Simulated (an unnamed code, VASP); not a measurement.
**Two plane-wave programs on Sr2CaTeO6**

```
Sr Ca Te O
1.0
     5.74061    0.00000    0.00000
     0.00000    5.77859    0.00000
    -5.71299    0.00000    8.13443
Sr Ca Te O
4 2 2 12
Direct
  0.25774 0.46481 0.75001
  0.74226 0.96481 0.74999
  0.74226 0.53519 0.24999
  0.25774 0.03519 0.25001
  0.00000 0.50000 0.00000
  0.00000 0.00000 0.50000
  0.50000 0.00000 0.00000
  0.50000 0.50000 0.50000
  0.35450 0.26639 0.04281
  0.64550 0.76639 0.45719
  0.64550 0.73361 0.95719
  0.35450 0.23361 0.54281
  0.27353 0.80695 0.03808
  0.72647 0.30695 0.46192
  0.72647 0.19305 0.96192
  0.27353 0.69305 0.53808
  0.19596 0.02167 0.77221
  0.80404 0.52167 0.72779
  0.80404 0.97833 0.22779
  0.19596 0.47833 0.27221
```

Alike in both runs: task electric field gradients; functional r2SCAN; k mesh 5 × 4 × 3; occupations fermi-dirac, width 0.02 eV; no spin polarisation.

|  | VASP | unnamed code |
| --- | --- | --- |
| version | VASP 6.6.1 | unnamed code |
| potentials or method | VASP PAW PBE potentials, release 64 (Sr_sv, Ca_sv, Te, O) | plane-wave PAW, scalar-relativistic |
| plane-wave cutoff (eV) | 520 | 500 |
| valence electrons in the cell | 144 | 164 |

VASP gave:

- gap on the k mesh at the Fermi level (eV): 4.69
- pressure (GPa): 5.3
- traceless stress, the component that is largest in VASP (GPa): 0.20
- rms of the force components (eV/Å): 0.088
- size of Vzz on the site where it differs most (V/Å²): 9.0

Task: Which values does the unnamed code return?

Result: gap on the k mesh at the Fermi level (eV): 4.73; pressure (GPa): 5.0; traceless stress, the component that is largest in VASP (GPa): 0.21; rms of the force components (eV/Å): 0.134; size of Vzz on the site where it differs most (V/Å²): 6.3.

VASP's potentials were made for PBE, not for r2SCAN. Atom by atom the forces differ by 0.047 eV/Å (rms over components). With one functional, cell and mesh, what is left measures potentials, basis and numerics. VASP's potentials hold 144 valence electrons a cell and the unnamed code's 164, so a difference there can come from the potentials and not from the codes.

Spin-orbit coupling is off throughout.

Cost of the runs:

- unnamed code: 29 s of wall time on 4 threads of an Arm Neoverse V2, started by `dft run input.yaml --threads 4 --pin off --max-ram 8192MiB --backend cpu --events-out ev --progress --plain --runs-dir out`.

Each run was timed once on a shared host, so it is rough. A run may also have computed things that aren't shown. The unnamed code was a development build. These times show the scale of the cost.
